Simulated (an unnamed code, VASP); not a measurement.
## V in VASP and in the unnamed code

INCAR

```
SYSTEM = V
ALGO = Normal ; DIPOL = 0.5 0.5 0.500
EDIFF = 1E-7 ; ENCUT = 520
GGA = PS ; IDIPOL = 3
ISIF = 2 ; ISMEAR = 1
LASPH = .TRUE. ; LCHARG = .TRUE.
LDIPOL = .TRUE. ; LELF = .TRUE.
LREAL = .FALSE. ; LVACPOTAV = .TRUE.
LVHAR = .TRUE. ; LWAVE = .FALSE.
NBANDS = 54 ; NELM = 60
PREC = Accurate ; SIGMA = 0.1
```

Contents of KPOINTS:

```
k-points
0
G
  16 16 1
  0 0 0
```

The input POSCAR:

```
V
1.0
    2.9582124030      0.0000000000      0.0000000000
    1.4791062010      2.0917720500      0.0000000000
    0.0000000000      0.0000000000     28.5506323010
V
7
Direct
    0.0000000000      0.0000000000      0.2802039519
    0.5000000000      0.0000000000      0.3534693013
    0.0000000000      0.0000000000      0.4267346506
    0.5000000000      0.0000000000      0.5000000000
    0.0000000000      0.0000000000      0.5732653494
    0.5000000000      0.0000000000      0.6465306987
    0.0000000000      0.0000000000      0.7197960481
```

Input for the unnamed code:

```yaml
crystal:
  lattice:
    - [2.958212403, 0.0, 0.0]
    - [1.479106201, 2.09177205, 0.0]
    - [0.0, 0.0, 28.550632301]
  atoms:
    - { symbol: V, position: [0.0, 0.0, 0.2802039519] }
    - { symbol: V, position: [0.5, 0.0, 0.3534693013] }
    - { symbol: V, position: [0.0, 0.0, 0.4267346506] }
    - { symbol: V, position: [0.5, 0.0, 0.5] }
    - { symbol: V, position: [0.0, 0.0, 0.5732653494] }
    - { symbol: V, position: [0.5, 0.0, 0.6465306987] }
    - { symbol: V, position: [0.0, 0.0, 0.7197960481] }
kpoints:
  mp_grid: { grid: [16, 16, 1] }
scf:
  occupations: { method: cold, width: 0.1 }
hamiltonian:
  xc: pbesol
  pseudopotentials: { kind: paw }
output:
  forces: true
  stress: false
  populations: false
efield:
  axis: 3
  dipole_correction: true
```

Alike in both runs: task single point; functional PBEsol; k mesh 16 × 16 × 1; no spin polarisation.

```csv
,VASP,unnamed code
version,VASP 6.6.1,unnamed code
potentials or method,"VASP PAW PBE potentials, release 64 (V_sv)","plane-wave PAW, scalar-relativistic"
plane-wave cutoff (eV),520,420
occupations,"methfessel-paxton of order 1, width 0.1 eV","cold, width 0.1 eV"
valence electrons in the cell,91,91
```

VASP gave:

```
rms of the force components (eV/Å)         : 0.172
work function, face that differs most (eV) : 4.94
```

Task: Estimate the unnamed code's values.

Result: rms of the force components (eV/Å): 0.171; work function, face that differs most (eV): 4.96.

VASP's potentials were made for PBE, not for PBEsol. Atom by atom the forces differ by 0.004 eV/Å (rms over components).

Cost of the runs:

|  | VASP | unnamed code |
| --- | --- | --- |
| wall time | not given | 27 s |
| run on | 1 core | 2 threads |
| processor | Intel Xeon Platinum 8124M (Skylake/Cascade Lake) | Intel Xeon at 2.3 GHz |
| launch command | `mpirun -np 1 vasp_std > vasp.out` | `dft run input.yaml --threads 2 --pin off --max-ram 4096MiB --backend cpu --events-out ev --progress --plain --runs-dir out` |

Each run was timed once on a shared host, so it is rough. A time includes anything else that the run computed. The unnamed code was a development build. These times show the scale of the cost.
